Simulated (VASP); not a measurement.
# CuO in VASP: a series of runs, part 2 of 2

VASP 6.6.1. The steps go on from the part before.

### Step 4. Single point, PBE+U

This run uses another cell than the first one, of 11.39 Å³/atom.

Contents of INCAR:

```
  ALGO = Normal
  EDIFF = 1E-6
  ENCUT = 520
  GGA = PE
  ISIF = 2
  ISMEAR = -1
  LASPH = True
  LCHARG = True
  LDAU = True
  LDAUJ = 0 0
  LDAUL = 2 -1
  LDAUPRINT = 1
  LDAUTYPE = 2
  LDAUU = 4.5 0
  LELF = True
  LMAXMIX = 4
  LREAL = False
  LVHAR = True
  LWAVE = False
  NBANDS = 25
  NELM = 150
  PREC = Accurate
  SIGMA = 0.05
```

Contents of KPOINTS:

```
k-points
0
Gamma
  10 10 5
```

Contents of POSCAR:

```
CuO
1.0
    2.0956856554     -2.0947644749      0.1665398521
    2.0956856554      2.0947644749      0.1665398521
   -0.4098026989      0.0000000000      5.1563771932
Cu O
2 2
Direct
   -0.0057522807      0.4942585718      0.0018499021
    0.4942585718     -0.0057522807      0.5018499021
    0.4942916030      0.4942021059      0.2518500979
    0.4942021059      0.4942916030      0.7518500979
```

Potentials or basis: VASP PAW PBE potentials, release 64 (Cu, O).

On the command line:

```bash
> cat potpaw_PBE.64/Cu/POTCAR potpaw_PBE.64/O/POTCAR > POTCAR
> mpirun -np 1 vasp_std > vasp.out
```

OUTCAR:

```text
EDIFF = 1E-6
   ENCUT = 520
   GGA = PE
   ISIF = 2
   ISMEAR = -1
   LASPH = True
   LREAL = False
   NELM = 150
   PREC = Accurate

 ion  position               nearest neighbor table
   1  0.994  0.494  0.002-   4 1.97   3 1.97   3 1.97   4 1.97
   2  0.494  0.994  0.502-   3 1.97   4 1.97   4 1.97   3 1.97
   3  0.494  0.494  0.252-   2 1.97   1 1.97   1 1.97   2 1.97
   4  0.494  0.494  0.752-   1 1.97   2 1.97   2 1.97   1 1.97

  LATTYP: Found a base centered orthorhombic cell.
 ALAT       =     4.1895289498
 B/A-ratio  =     1.0035937485
 C/A-ratio  =     1.2346581540

  Lattice vectors:

 A1 = (  -2.0956856554,  -2.0947644749,  -0.1665398521)
 A2 = (   2.0956856554,  -2.0947644749,   0.1665398521)
 A3 = (  -0.4098026989,   0.0000000000,   5.1563771932)

Analysis of symmetry for initial positions (statically):
=====================================================================
 Subroutine PRICEL returns:
 Original cell was already a primitive cell.

 Routine SETGRP: Setting up the symmetry group for a
 base centered orthorhombic supercell.

 Subroutine GETGRP returns: Found  2 space group operations
 (whereof  1 operations were pure point group operations)
 out of a pool of  8 trial point group operations.

The static configuration has the point symmetry C_1 .
 The point group associated with its full space group is C_1h.

Analysis of symmetry for dynamics (positions and initial velocities):
=====================================================================
[... 215 lines left out ...]
  o =  0.9392  v =  0.0000  0.0000  0.0000  0.0000  0.0000  0.9013  0.0718  0.4231 -0.0583  0.0032      0.0000  0.0000  0.0000  0.0000  0.0000  0.0000  0.0000  0.0000  0.0000  0.0000
  o =  0.9635  v =  0.0562 -0.7061  0.0967  0.6970 -0.0561  0.0000  0.0000  0.0000  0.0000  0.0000      0.0000  0.0000  0.0000  0.0000  0.0000  0.0000  0.0000  0.0000  0.0000  0.0000
  o =  0.9635  v =  0.0000  0.0000  0.0000  0.0000  0.0000  0.0562 -0.7061  0.0967  0.6970 -0.0561      0.0000  0.0000  0.0000  0.0000  0.0000  0.0000  0.0000  0.0000  0.0000  0.0000
  o =  0.9636  v =  0.0011  0.0002 -0.0058 -0.0792 -0.9968  0.0000  0.0000  0.0000  0.0000  0.0000      0.0000  0.0000  0.0000  0.0000  0.0000  0.0000  0.0000  0.0000  0.0000  0.0000
  o =  0.9636  v =  0.0000  0.0000  0.0000  0.0000  0.0000  0.0011  0.0002 -0.0058 -0.0792 -0.9968      0.0000  0.0000  0.0000  0.0000  0.0000  0.0000  0.0000  0.0000  0.0000  0.0000
  o =  0.9751  v =  0.0000  0.0000  0.0000  0.0000  0.0000 -0.4258 -0.0337  0.8957 -0.1237  0.0042      0.0000  0.0000  0.0000  0.0000  0.0000  0.0000  0.0000  0.0000  0.0000  0.0000
  o =  0.9751  v = -0.4258 -0.0337  0.8957 -0.1237  0.0042  0.0000  0.0000  0.0000  0.0000  0.0000      0.0000  0.0000  0.0000  0.0000  0.0000  0.0000  0.0000  0.0000  0.0000  0.0000

 number of electron      33.9999993 magnetization

 Free energy of the ion-electron system (eV)
  ---------------------------------------------------
  ext. energy  EPLUGINS =         0.00000000
  ---------------------------------------------------
  free energy    TOTEN  =       -16.65055838 eV

  energy without entropy =      -16.63005605  energy(sigma->0) =      -16.64030722

 E-fermi :   4.1367     XC(G=0): -11.0895

 val. band max:        4.1354886124   @ k =  -0.4000   0.1000   0.0000
 cond. band min:       4.1369115243   @ k =   0.3000   0.1000  -0.0000
 fundamental gap:      0.0014229119
 Fermi energy:         4.1367321221

 k-point     1 :       0.0000    0.0000    0.0000
  band No.  band energies     occupation
      1     -15.1371      2.00000
      2     -13.8697      2.00000
      3      -3.6126      2.00000
      4      -1.1976      2.00000
      5      -1.1906      2.00000
      6      -0.0822      2.00000
[... 661 lines left out ...]
     24      16.1093      0.00000
     25      17.9802      0.00000

 [... further k-points ...]

------------------------ aborting loop because EDIFF is reached ----------------------------------------

  FORCE on cell =-STRESS in cart. coord.  units (eV):
  Direction    XX          YY          ZZ          XY          YZ          ZX
  --------------------------------------------------------------------------------------
  -------------------------------------------------------------------------------------
  Total       -0.9795391     -0.9646191     -1.1789199      0.0000000      0.0000000      0.0137739
  in kB      -34.4478487    -33.9231487    -41.4595518      0.0000000      0.0000000      0.4843927
  external PRESSURE =     -36.6101831 kB  Pullay stress =       0.0000000 kB

 VOLUME and BASIS-vectors are now :
 -----------------------------------------------------------------------------
  energy-cutoff  :      520.00
  volume of cell :       45.56
      direct lattice vectors                 reciprocal lattice vectors
     2.095685655 -2.094764475  0.166539852     0.237088021 -0.238690319  0.018842553
     2.095685655  2.094764475  0.166539852     0.237088021  0.238690319  0.018842553
    -0.409802699  0.000000000  5.156377193    -0.015314863  0.000000000  0.192717462

 POSITION                                       TOTAL-FORCE (eV/Angst)
 -----------------------------------------------------------------------------------
      3.11868     -1.04736      0.25743         0.000743     -0.000107      0.000215
      2.91378      1.04736      2.83562         0.000743      0.000107      0.000215
      1.96836     -0.00019      1.46326        -0.000743      0.000790     -0.000215
      1.76346      0.00019      4.04145        -0.000743     -0.000790     -0.000215
 -----------------------------------------------------------------------------------
    total drift:                                0.002599     -0.000000      0.000022

  FREE ENERGIE OF THE ION-ELECTRON SYSTEM (eV)
  ---------------------------------------------------
  free  energy   TOTEN  =       -16.6505583823 eV

  energy  without entropy=      -16.6300560482  energy(sigma->0) =      -16.64030722
```

stdout:

```text
POSCAR found type information on POSCAR CuO
 POSCAR found :  2 types and       4 ions
 scaLAPACK will be used
 LDA part: xc-table for (Slater+PW92), standard interpolation
 POSCAR, INCAR and KPOINTS ok, starting setup
 FFT: planning ... GRIDC
 FFT: planning ... GRID_SOFT
 FFT: planning ... GRID
 WAVECAR not read
 entering main loop
```

Run time: 60 s. Hardware: 1 thread of Intel Xeon 6975P-C (Granite Rapids), shared host; peak memory 0.25 GiB.

What came out:

```
Free energy            : -16.6506 eV
Pressure               : -3.7 GPa
Band gap on the k mesh : zero (bands 17 and 18 overlap by 0.95 eV)
```

Levels at points of the mesh, in eV from the Fermi level:
```
           k point  band 15  band 16  band 17  band 18  band 19  band 20
(0.00, 0.00, 0.00)    -2.49    -2.01     0.68     0.69     1.54     6.52
(0.50, 0.00, 0.00)    -2.17    -1.73     0.30     0.55     4.31     6.05
(0.50, 0.50, 0.00)    -1.75    -1.73    -1.72     1.19     2.74     7.76
```

Eigenvalues of the final occupation matrices:
```
    site  spin  trace               eigenvalues
site 1 d     1   4.63  0.79 0.94 0.96 0.96 0.97
site 1 d     2   4.63  0.79 0.94 0.96 0.96 0.97
site 2 d     1   4.63  0.79 0.94 0.96 0.96 0.97
site 2 d     2   4.63  0.79 0.94 0.96 0.96 0.97
```

Caveat: the cell stands under tension; U without spin polarisation on a metal has little footing.

### Step 5. The runs side by side

```tsv
level	potentials or basis	U	cell	cutoff (eV)	gap on the mesh (eV)	pressure (GPa)
PBE+U	VASP PAW PBE potentials, release 64 (Cu_sv_GW, O)	Cu d U = 5.3 eV	a = 2.972, b = 2.972, c = 5.177 Å, angles 90.0, 90.0, 89.5°, 4 atoms, atomic positions A	820	none	-3.5
LDA+U	VASP PAW LDA potentials, release 64 (Cu, O)	Cu d U = 5.3 eV	a = 2.869, b = 2.869, c = 5.069 Å, angles 90.3, 90.3, 89.6°, 4 atoms, atomic positions B	520	none	-6.3
PBE+U	VASP PAW PBE potentials, release 64 (Cu, O)	Cu d U = 4.5 eV	a = 2.968, b = 2.968, c = 5.173 Å, angles 90.0, 90.0, 89.8°, 4 atoms, atomic positions C	520	none	-3.7
```

Alike in all rows: task single point; no spin polarisation; k mesh 10 × 10 × 5; smearing fermi-dirac 0.05 eV.

Caveats: the cell stands under tension; U without spin polarisation on a metal has little footing.

Absolute energies hang on the potentials; compare differences alone.
